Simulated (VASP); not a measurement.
A run of VASP 6.6.1 is set up as follows.

File INCAR:

```
SYSTEM = GaN
ALGO = Normal ; EDIFF = 1E-8
ENCUT = 520 ; GGA_COMPAT = .False.
ISIF = 2 ; ISMEAR = 0
LASPH = .True. ; LCHARG = .False.
LEPSILON = .True. ; LREAL = .False.
LWAVE = .False. ; NELM = 120
PREC = Accurate ; SIGMA = 0.01
```

Contents of KPOINTS:

```
k-points
0
Gamma
  12 12 6
  0 0 0
```

File POSCAR:

```
GaN
1.0
    3.1516479264      0.0000000000      0.0000000000
   -1.5758239632      2.7294071680      0.0000000000
    0.0000000000      0.0000000000      5.1383408916
Ga N
2 2
Direct
    0.3333333333      0.6666666667      0.0003137831
    0.6666666667      0.3333333333      0.5003137831
    0.3333333333      0.6666666667      0.3766862169
    0.6666666667      0.3333333333      0.8766862169
```

Potentials or basis: VASP PAW LDA potentials, release 64 (Ga_d, N).

The run is started by

```console
$ cat potpaw_LDA.64/Ga_d/POTCAR potpaw_LDA.64/N/POTCAR > POTCAR
$ mpirun -np 1 vasp_std > vasp.out
```

Q: What does it give for the electronic dielectric tensor (diagonal)?

A: 5.57, 5.57, 5.75.

Q: Estimate the Born charges (mean of the diagonal).

A: Ga +2.62; N -2.62 e.

Q: Estimate the band gap on the k mesh.

A: 2.15 eV.

Electronic dielectric tensor:
```
5.57 0.00 0.00
0.00 5.57 0.00
0.00 0.00 5.75
```

Run time: the VASP run behind this (4 atoms in its input) took 26 min of wall time on one MPI rank of virtual AMD Turin. The host was shared, so the time is rough.
